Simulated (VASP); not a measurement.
# MgCd3O4 (P1) in VASP: single point with PBE

Aim: the single point of MgCd3O4 with PBE.

Program: VASP 6.6.1. These are calculated values, not measurements. Logs are shortened: lines on timing, memory, paths and dates and some standing lists are left out, and cuts for length are marked.

## Step 1: The cell of the first run

The typed cell holds 8 atoms: a = 3.271 Å, b = 4.686 Å, c = 6.637 Å, α = 90.00°, β = 89.77°, γ = 89.94°.

## Step 2: Single point, PBE

File INCAR:

```
SYSTEM = MgCd3O4
  ALGO = Normal
  EDIFF = 1E-6
  ENCUT = 840
  GGA = PE
  GGA_COMPAT = .FALSE.
  ISIF = 2
  ISMEAR = 0
  LASPH = .TRUE.
  LCHARG = .FALSE.
  LREAL = .FALSE.
  LWAVE = .FALSE.
  NBANDS = 57
  NELM = 120
  PREC = Accurate
  SIGMA = 0.2
```

File KPOINTS:

```
k-points
0
G
  6 6 4
  0 0 0
```

File POSCAR:

```
MgCd3O4
1.0
    3.2705335850      0.0017060727      0.0064210538
    0.0022070975      4.6856227038      0.0001088966
    0.0132437190      0.0001564767      6.6366599173
Mg Cd O
1 3 4
Direct
    0.0001880752      0.0098556576     -0.0000201327
    0.4996142547      0.5016755424      0.2443907272
   -0.0003566121      0.0005754793      0.4999789296
    0.5000051170      0.5017312240      0.7554483384
    0.0001385802      0.4880959962     -0.0000464071
    0.4995424981     -0.0011092349      0.2239951460
   -0.0003497269      0.5001836757      0.4999274242
    0.5012178140     -0.0010083404      0.7763259746
```

Potentials or basis: VASP PAW PBE potentials, release 64 (Mg_sv, Cd_sv_GW, O).

Launch:

```sh
> cat potpaw_PBE.64/Mg_sv/POTCAR potpaw_PBE.64/Cd_sv_GW/POTCAR potpaw_PBE.64/O/POTCAR > POTCAR
> mpirun -np 1 vasp_std > vasp.out
```

OUTCAR:

```text
SYSTEM = MgCd3O4
   EDIFF = 1E-6
   ENCUT = 840
   GGA = PE
   ISIF = 2
   ISMEAR = 0
   LASPH = .TRUE.
   LREAL = .FALSE.
   NELM = 120
   PREC = Accurate

 ion  position               nearest neighbor table
   1  0.000  0.010  1.000-
   2  0.500  0.502  0.244-   5 2.30   5 2.31
   3  1.000  0.001  0.500-
   4  0.500  0.502  0.755-   5 2.30   5 2.31
   5  0.000  0.488  1.000-   4 2.30   2 2.30   2 2.31   4 2.31
   6  0.500  0.999  0.224-
   7  1.000  0.500  0.500-
   8  0.501  0.999  0.776-

  LATTYP: Found a triclinic cell.
 ALAT       =     3.2705403332
 B/A-ratio  =     2.0292283406
 C/A-ratio  =     1.4326755666
 COS(alpha) =     0.0000477581
 COS(beta)  =     0.0009927292
 COS(gamma) =     0.0039588407

  Lattice vectors:

 A1 = (  -3.2705335850,  -0.0017060727,  -0.0064210538)
 A2 = (  -0.0132437190,  -0.0001564767,  -6.6366599173)
 A3 = (  -0.0022070975,  -4.6856227038,  -0.0001088966)

Analysis of symmetry for initial positions (statically):
=====================================================================
 Subroutine PRICEL returns:
 Original cell was already a primitive cell.

 Routine SETGRP: Setting up the symmetry group for a
 triclinic supercell.

 Subroutine GETGRP returns: Found  1 space group operations
 (whereof  1 operations were pure point group operations)
 out of a pool of  2 trial point group operations.

The static configuration has the point symmetry C_1 .

Analysis of symmetry for dynamics (positions and initial velocities):
=====================================================================
 Subroutine PRICEL returns:
 Original cell was already a primitive cell.

 Routine SETGRP: Setting up the symmetry group for a
 triclinic supercell.

 Subroutine GETGRP returns: Found  1 space group operations
 (whereof  1 operations were pure point group operations)
 out of a pool of  2 trial point group operations.

The dynamic configuration has the point symmetry C_1 .

 Subroutine INISYM returns: Found  1 space group operations
 (whereof  1 operations are pure point group operations),
 and found     1 'primitive' translations

----------------------------------------------------------------------------------------

[... 100 lines left out ...]
   LSORBIT =      F    spin-orbit coupling
   LASPH  =      T    aspherical Exc in radial PAW
   ENCUT  =  840.0 eV  61.74 Ry    7.86 a.u.   7.73 11.07 15.68*2*pi/ulx,y,z
   NELM   =    120;   NELMIN=  2; NELMDL= -5     # of ELM steps
   EDIFF  = 0.1E-05   stopping-criterion for ELM
   LREAL  =      F    real-space projection
   EDIFFG = 0.1E-04   stopping-criterion for IOM
   NSW    =      0    number of steps for IOM
   IBRION =     -1    ionic relax: 0-MD 1-quasi-New 2-CG
   NFREE  =      0    steps in history (QN), initial steepest desc. (CG)
   ISIF   =      2    stress and relaxation
   ISYM   =      2    0-nonsym 1-usesym 2-fastsym
   POTIM  = 0.5000    time-step for ionic-motion
   TEBEG  =    0.0;   TEEND  =   0.0 temperature during run
   PSTRESS=    0.0 pullay stress
   NELECT =      94.0000    total number of electrons
   NUPDOWN=      -1.0000    fix difference up-down
   EMIN   =  10.00;   EMAX   =-10.00  energy-range for DOS
   EFERMI =   0.00;   METHOD = LEGACY
   ISMEAR =     0;   SIGMA  =   0.20  broadening in eV -4-tet -1-fermi 0-gaus
   EFERMI_NEDOS =   21; number of points for ismear=-14 and -15
   IALGO  =     38    algorithm
   IMIX   =      4    mixing-type and parameters
     AMIX     =   0.40;   BMIX     =  1.00
     AMIX_MAG =   1.60;   BMIX_MAG =  1.00
  volume/ion in A,a.u.               =      12.71        85.79
  Fermi-wavevector in a.u.,A,eV,Ry     =   1.594678  3.013504 34.599569  2.542997
  Thomas-Fermi vector in A             =   2.692715
   LORBIT       =      0    0 simple, 1 ext, 2 COOP (PROOUT), +10 PAW based schemes
   GGA     = PE    functional components
   LHFCALC =     F    Hartree Fock is set to
   AEXX    =    0.0000 exact exchange contribution
   IVDW    =     0    specifies the selected vdW correction
   LEPSILON=     F    determine dielectric tensor
   LRPA    =     F    only Hartree local field effects (RPA)
 non-spin polarized calculation
 Gauss-broadening in eV      SIGMA  =   0.20
  energy-cutoff  :      840.00
  volume of cell :      101.70
 maximum number of plane-waves:      5652
   NGX = 15   NGY = 23   NGZ = 31

 number of electron      94.0000014 magnetization

 Free energy of the ion-electron system (eV)
  ---------------------------------------------------
  ext. energy  EPLUGINS =         0.00000000
  ---------------------------------------------------
  free energy    TOTEN  =       -34.92653038 eV

  energy without entropy =      -34.92223003  energy(sigma->0) =      -34.92438020

 E-fermi :   4.6352     XC(G=0): -11.5143

 val. band max:        4.4634374007   @ k =  -0.0000   0.5000   0.0000
 cond. band min:       5.2443134615   @ k =  -0.0000   0.1667   0.0000
 fundamental gap:      0.7808760608
 Fermi energy:         4.6351628159

 k-point     1 :       0.0000    0.0000    0.0000
  band No.  band energies     occupation
      1     -96.5244      2.00000
      2     -96.0293      2.00000
      3     -96.0285      2.00000
      4     -69.4522      2.00000
      5     -57.6324      2.00000
      6     -57.5943      2.00000
[... 1429 lines left out ...]
     56      13.9481      0.00000
     57      14.4688      0.00000

 [... further k-points ...]
[... 5 lines left out ...]
  --------------------------------------------------------------------------------------
  -------------------------------------------------------------------------------------
  Total       -0.0978766     -0.2654462     -0.1905882     -0.0358887     -0.0004255     -0.1069286
  in kB       -1.5418982     -4.1817059     -3.0024308     -0.5653726     -0.0067025     -1.6844986
  external PRESSURE =      -2.9086783 kB  Pullay stress =       0.0000000 kB

 VOLUME and BASIS-vectors are now :
 -----------------------------------------------------------------------------
  energy-cutoff  :      840.00
  volume of cell :      101.70
      direct lattice vectors                 reciprocal lattice vectors
     3.270533585  0.001706073  0.006421054     0.305761778 -0.000144011 -0.000610156
     0.002207098  4.685622704  0.000108897    -0.000111320  0.213418858 -0.000004810
     0.013243719  0.000156477  6.636659917    -0.000295827 -0.000003363  0.150678795

 POSITION                                       TOTAL-FORCE (eV/Angst)
 -----------------------------------------------------------------------------------
      0.01388      0.04634      6.63653        -0.000253     -0.010135      0.000694
      1.63835      2.35155      1.62520         0.001685     -0.002315      0.013331
      3.27599      0.00448      3.32461         0.002267      0.004512      0.001213
      1.64640      2.35189      5.01692         0.002217     -0.002264     -0.010982
      0.01477      2.28719      6.63641        -0.002792      0.005063      0.000429
      1.63894      4.68131      1.48990        -0.002652      0.005565      0.004774
      3.27711      2.34546      3.32432         0.002564     -0.003017      0.001910
      1.65174      4.68187      5.15554        -0.003036      0.002591     -0.011369
 -----------------------------------------------------------------------------------
    total drift:                               -0.000126     -0.000583     -0.000075

  FREE ENERGIE OF THE ION-ELECTRON SYSTEM (eV)
  ---------------------------------------------------
  free  energy   TOTEN  =       -34.9265303794 eV

  energy  without entropy=      -34.9222300282  energy(sigma->0) =      -34.92438020
```

OSZICAR:

```text
N       E                     dE             d eps       ncg     rms          rms(c)
DAV:   1     0.287039626377E+04    0.28704E+04   -0.67660E+04  8696   0.318E+03
DAV:   2     0.354991335425E+03   -0.25154E+04   -0.24232E+04  8664   0.104E+03
DAV:   3    -0.712824176999E+01   -0.36212E+03   -0.34319E+03 13310   0.477E+02
DAV:   4    -0.407816768862E+02   -0.33653E+02   -0.33072E+02 14240   0.176E+02
DAV:   5    -0.423831053871E+02   -0.16014E+01   -0.15902E+01 15496   0.356E+01    0.268E+01
DAV:   6    -0.349476796566E+02    0.74354E+01   -0.26445E+01 15768   0.762E+01    0.276E+01
DAV:   7    -0.350553195232E+02   -0.10764E+00   -0.38502E+00 12848   0.144E+01    0.188E+01
DAV:   8    -0.350719040766E+02   -0.16585E-01   -0.17596E+00 12232   0.142E+01    0.270E+00
DAV:   9    -0.349324406931E+02    0.13946E+00   -0.32558E-01 13536   0.719E+00    0.122E+00
DAV:  10    -0.349272640752E+02    0.51766E-02   -0.69764E-02 12876   0.201E+00    0.376E-01
DAV:  11    -0.349267079019E+02    0.55617E-03   -0.71706E-03 12736   0.753E-01    0.144E-01
DAV:  12    -0.349265295922E+02    0.17831E-03   -0.78861E-04 13796   0.252E-01    0.624E-02
DAV:  13    -0.349265297660E+02   -0.17384E-06   -0.13964E-04 11760   0.837E-02    0.351E-02
DAV:  14    -0.349265323744E+02   -0.26084E-05   -0.21806E-05 11493   0.356E-02    0.179E-02
DAV:  15    -0.349265303413E+02    0.20332E-05   -0.82105E-06 10279   0.274E-02    0.484E-03
DAV:  16    -0.349265303794E+02   -0.38162E-07   -0.10706E-06  6571   0.111E-02
   1 F= -.34926530E+02 E0= -.34924380E+02  d E =-.430035E-02
```

stdout:

```text
POSCAR found type information on POSCAR MgCdO
 POSCAR found :  3 types and       8 ions
 scaLAPACK will be used
 LDA part: xc-table for (Slater+PW92), standard interpolation
 POSCAR, INCAR and KPOINTS ok, starting setup
 FFT: planning ... GRIDC
 FFT: planning ... GRID_SOFT
 FFT: planning ... GRID
 WAVECAR not read
 entering main loop
```

Run time: 22 min. Hardware: 1 thread of Intel Xeon Platinum 8259CL at 2.50GHz (Skylake/Cascade Lake), shared host; peak memory 0.86 GiB.

Results:

```yaml
Free_energy: -34.9265 eV
Pressure: -0.3 GPa
Largest_force: 0.014 eV/Å
Band_gap_on_the_k_mesh: zero (bands 47 and 48 overlap by 0.09 eV)
```

Forces on the atoms (eV/Å):
```
Mg   0.000 -0.010  0.001
Cd   0.002 -0.002  0.013
Cd   0.002  0.005  0.001
Cd   0.002 -0.002 -0.011
O   -0.003  0.005  0.000
O   -0.003  0.006  0.005
O    0.003 -0.003  0.002
O   -0.003  0.003 -0.011
```

Caveat: semilocal functionals underestimate gaps, and a narrow one can read as zero.

The gap in the log of VASP goes by the Fermi energy; the results here count the filled bands.